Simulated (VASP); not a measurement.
# SnSeS in VASP: single point with HSE06

Aim: the single point of SnSeS with HSE06.

All numbers are computed with VASP 6.6.1; they aren't measurements. Logs are shortened: lines on timing, memory, paths and dates and some standing lists are left out, and cuts for length are marked.

### Step 1. The cell of the first run

The cell holds a slab with vacuum, 3 atoms: a = 3.673 Å, b = 3.673 Å, c = 30.329 Å, α = 90.00°, β = 90.00°, γ = 120.00°.

### Step 2. Single point, HSE06

Input file POSCAR:

```
SnSeS
1.0
    3.6726056542      0.0000000000      0.0000000000
   -1.8363028271      3.1805697946      0.0000000000
    0.0000000000      0.0000000000     30.3293154784
Sn S Se
1 1 1
Direct
    0.3333333333      0.6666666667      0.2984291851
    0.6666666667      0.3333333333      0.3503638057
    0.6666666667      0.3333333333      0.2414348161
```

Input file INCAR.step1:

```
PREC = Accurate
ENCUT = 400
EDIFF = 1E-5
ISMEAR = 0
SIGMA = 0.01
LREAL = False
LASPH = True
NELM = 120
ALGO = Normal
ISIF = 2
LWAVE = True
LDIPOL = True
IDIPOL = 3
DIPOL = 0.5 0.5 0.297
GGA = PE
NBANDS = 20
GGA_COMPAT = False
NELMDL = -8
```

Input file INCAR.step2:

```
PREC = Accurate
ENCUT = 400
EDIFF = 1E-6
ISMEAR = 0
SIGMA = 0.01
LREAL = False
LASPH = True
NELM = 120
ALGO = Normal
ISIF = 2
LWAVE = False
LCHARG = True
LDIPOL = True
IDIPOL = 3
DIPOL = 0.5 0.5 0.297
GGA = PE
LHFCALC = True
HFSCREEN = 0.2079
PRECFOCK = Normal
LELF = True
LVHAR = True
LVACPOTAV = True
ISTART = 1
NBANDS = 20
GGA_COMPAT = False
```

Input file KPOINTS:

```
Automatic mesh
0
Gamma
  6 6 1
```

Potentials or basis: VASP PAW PBE potentials, release 64 (Sn_d, S, Se).

Run with:

```sh
cat potpaw_PBE.64/Sn_d/POTCAR potpaw_PBE.64/S/POTCAR potpaw_PBE.64/Se/POTCAR > POTCAR
cp INCAR.step1 INCAR
mpirun -np 1 vasp_std > vasp.out
cp INCAR.step2 INCAR
mpirun -np 1 vasp_std > vasp.out
```

OUTCAR:

```text
PREC = Accurate
   ENCUT = 400
   EDIFF = 1E-6
   ISMEAR = 0
   LREAL = False
   LASPH = True
   NELM = 120
   ISIF = 2
   GGA = PE
   LHFCALC = True
   HFSCREEN = 0.2079
   PRECFOCK = Normal
   ISTART = 1

 ion  position               nearest neighbor table
   1  0.333  0.667  0.298-   2 2.64   2 2.64   2 2.64   3 2.74   3 2.74   3 2.74
   2  0.667  0.333  0.350-   1 2.64   1 2.64   1 2.64
   3  0.667  0.333  0.241-   1 2.74   1 2.74   1 2.74

  LATTYP: Found a hexagonal cell.
 ALAT       =     3.6726056542
 C/A-ratio  =     8.2582554007

  Lattice vectors:

 A1 = (   3.6726056542,   0.0000000000,   0.0000000000)
 A2 = (  -1.8363028271,   3.1805697946,   0.0000000000)
 A3 = (   0.0000000000,   0.0000000000,  30.3293154784)

Analysis of symmetry for initial positions (statically):
=====================================================================
 Subroutine PRICEL returns:
 Original cell was already a primitive cell.

 Routine SETGRP: Setting up the symmetry group for a
 hexagonal supercell.

 Subroutine GETGRP returns: Found  6 space group operations
 (whereof  6 operations were pure point group operations)
 out of a pool of 24 trial point group operations.

The static configuration has the point symmetry C_3v.

Analysis of symmetry for dynamics (positions and initial velocities):
=====================================================================
 Subroutine PRICEL returns:
 Original cell was already a primitive cell.

 Routine SETGRP: Setting up the symmetry group for a
 hexagonal supercell.

 Subroutine GETGRP returns: Found  6 space group operations
 (whereof  6 operations were pure point group operations)
 out of a pool of 24 trial point group operations.

The dynamic configuration has the point symmetry C_3v.

 Subroutine INISYM returns: Found  6 space group operations
 (whereof  6 operations are pure point group operations),
 and found     1 'primitive' translations

----------------------------------------------------------------------------------------

                                     Primitive cell

  volume of cell :     354.2761

  direct lattice vectors                    reciprocal lattice vectors
     3.672605654  0.000000000  0.000000000     0.272286244  0.157204536  0.000000000
    -1.836302827  3.180569795  0.000000000     0.000000000  0.314409073  0.000000000
     0.000000000  0.000000000 30.329315478     0.000000000  0.000000000  0.032971400

  length of vectors
[... 78 lines left out ...]
   NUPDOWN=      -1.0000    fix difference up-down
   EMIN   =  10.00;   EMAX   =-10.00  energy-range for DOS
   EFERMI =   0.00;   METHOD = LEGACY
   ISMEAR =     0;   SIGMA  =   0.01  broadening in eV -4-tet -1-fermi 0-gaus
   EFERMI_NEDOS =   21; number of points for ismear=-14 and -15
   IALGO  =     38    algorithm
   IMIX   =      1    mixing-type and parameters
     AMIX     =   0.40;   BMIX     =  1.00
     AMIX_MAG =   1.60;   BMIX_MAG =  1.00
  volume/ion in A,a.u.               =     118.09       796.92
  Fermi-wavevector in a.u.,A,eV,Ry     =   0.685412  1.295242  6.391884  0.469790
  Thomas-Fermi vector in A             =   1.765346
   LORBIT       =      0    0 simple, 1 ext, 2 COOP (PROOUT), +10 PAW based schemes
   GGA     = PE    functional components
   LHFCALC =     T    Hartree Fock is set to
   PRECFOCK=normal    Normal, Fast or Accurate (Low or Medium for compatibility)
   ENCUT4O =  -1.0   cutoff for four orbital integrals eV
   NKREDX  =     1    reduce k-point grid by
   NKREDY  =     1    reduce k-point grid by
   NKREDZ  =     1    reduce k-point grid by
   AEXX    =    0.2500 exact exchange contribution
   HFSCREEN=    0.2079 screening length (either q_TF or 0.3 A-1)
   HFSCREENC=   0.2079 screening length for correlation (either q_TF or 0.3 A-1)
   ENCUTFOCK=  -1.0 apply spherical cutoff to Coloumb kernel
   IVDW    =     0    specifies the selected vdW correction
   LEPSILON=     F    determine dielectric tensor
   LRPA    =     F    only Hartree local field effects (RPA)
 non-spin polarized calculation
 Gauss-broadening in eV      SIGMA  =   0.01
  energy-cutoff  :      400.00
  volume of cell :      354.28
 maximum number of plane-waves:      6528
 NGX is ok and might be reduce to    24
  NGX = 18; NGY = 18; NGZ =150

 number of electron      26.0000007 magnetization

 dipolmoment           0.000000      0.000000      0.022688 electrons x Angstroem

 Free energy of the ion-electron system (eV)
  ---------------------------------------------------
  ext. energy  EPLUGINS =         0.00000000
  ---------------------------------------------------
  free energy    TOTEN  =       -14.40581396 eV

  energy without entropy =      -14.40581396  energy(sigma->0) =      -14.40581396

 E-fermi :  -3.9827     XC(G=0):  -1.9154

 val. band max:       -4.0518083256   @ k =   0.0000   0.0000   0.0000
 cond. band min:      -3.2049997314   @ k =   0.5000   0.0000   0.0000
 fundamental gap:      0.8468085942
 Fermi energy:        -3.9827319663

 k-point     1 :       0.0000    0.0000    0.0000
  band No.  band energies     occupation
      1     -28.0231      2.00000
      2     -28.0231      2.00000
      3     -27.9320      2.00000
      4     -27.9320      2.00000
      5     -27.9243      2.00000
      6     -19.6000      2.00000
[... 150 lines left out ...]
     19       5.2153      0.00000
     20       5.2644      0.00000

------------------------ aborting loop because EDIFF is reached ----------------------------------------

  FORCE on cell =-STRESS in cart. coord.  units (eV):
  Direction    XX          YY          ZZ          XY          YZ          ZX
  --------------------------------------------------------------------------------------
  -------------------------------------------------------------------------------------
  Total       -0.4752490     -0.4752490     -0.7907985      0.0000000      0.0000000     -0.0000000
  in kB       -2.1492649     -2.1492649     -3.5763052      0.0000000      0.0000000     -0.0000000
  external PRESSURE =      -2.6249450 kB  Pullay stress =       0.0000000 kB

 VOLUME and BASIS-vectors are now :
 -----------------------------------------------------------------------------
  energy-cutoff  :      400.00
  volume of cell :      354.28
      direct lattice vectors                 reciprocal lattice vectors
     3.672605654  0.000000000  0.000000000     0.272286244  0.157204536  0.000000000
    -1.836302827  3.180569795  0.000000000     0.000000000  0.314409073  0.000000000
     0.000000000  0.000000000 30.329315478     0.000000000  0.000000000  0.032971400

 POSITION                                       TOTAL-FORCE (eV/Angst)
 -----------------------------------------------------------------------------------
     -0.00000      2.12038      9.05115         0.000000      0.000000     -0.003041
      1.83630      1.06019     10.62629        -0.000000     -0.000000     -0.225181
      1.83630      1.06019      7.32255        -0.000000      0.000000      0.228222
 -----------------------------------------------------------------------------------
    total drift:                                0.000000     -0.000000     -0.000031

  FREE ENERGIE OF THE ION-ELECTRON SYSTEM (eV)
  ---------------------------------------------------
  free  energy   TOTEN  =       -14.4058139554 eV

  energy  without entropy=      -14.4058139554  energy(sigma->0) =      -14.40581396

 vacuum level on the upper side and lower side of the slab         2.391         2.043
```

OUTCAR.step1:

```text
PREC = Accurate
   ENCUT = 400
   EDIFF = 1E-5
   ISMEAR = 0
   LREAL = False
   LASPH = True
   NELM = 120
   ISIF = 2
   GGA = PE
   NELMDL = -8

[... 371 lines left out ...]
      1.83630      1.06019      7.32255         0.000000      0.000000     -0.303993
 -----------------------------------------------------------------------------------
    total drift:                                0.000000     -0.000000     -0.000067

  FREE ENERGIE OF THE ION-ELECTRON SYSTEM (eV)
  ---------------------------------------------------
  free  energy   TOTEN  =       -11.6549353080 eV

  energy  without entropy=      -11.6549353080  energy(sigma->0) =      -11.65493531

 vacuum level on the upper side and lower side of the slab         2.384         2.029
```

OSZICAR.step1:

```text
N       E                     dE             d eps       ncg     rms          rms(c)
DAV:   1     0.166680171959E+03    0.16668E+03   -0.95762E+03   336   0.814E+02
DAV:   2     0.746213351455E+01   -0.15922E+03   -0.15522E+03   376   0.204E+02
DAV:   3    -0.116405000139E+02   -0.19103E+02   -0.19041E+02   356   0.810E+01
[... 13 lines left out ...]
DAV:  17    -0.116548819282E+02   -0.14705E-04   -0.56088E-06   224   0.132E-02    0.365E-03
DAV:  18    -0.116548970155E+02   -0.15087E-04   -0.15200E-06   256   0.981E-03    0.394E-03
DAV:  19    -0.116549122885E+02   -0.15273E-04   -0.57898E-07   248   0.463E-03    0.129E-03
DAV:  20    -0.116549293201E+02   -0.17032E-04   -0.12105E-06   260   0.371E-03    0.186E-03
DAV:  21    -0.116549353080E+02   -0.59879E-05   -0.16757E-07   252   0.197E-03
   1 F= -.11654935E+02 E0= -.11654935E+02  d E =-.490027E-24
```

Wall time 26 min (1 thread of Intel Xeon Platinum 8375C at 2.90GHz (Ice Lake), shared host); peak memory 0.48 GiB.

What came out:

```yaml
Free_energy: -14.4058 eV
Largest_force: 0.228 eV/Å
Band_gap_on_the_k_mesh: 0.85 eV (least direct gap 1.28 eV)
```

Forces in eV/Å, atoms in the order of the input:
```
Sn   0.000  0.000 -0.003
S    0.000  0.000 -0.225
Se   0.000  0.000  0.228
```

Caveat: the PAW data sets were made with another functional, which shifts forces and pressure a little; spin-orbit coupling is left out, which moves the levels of the heavy elements.
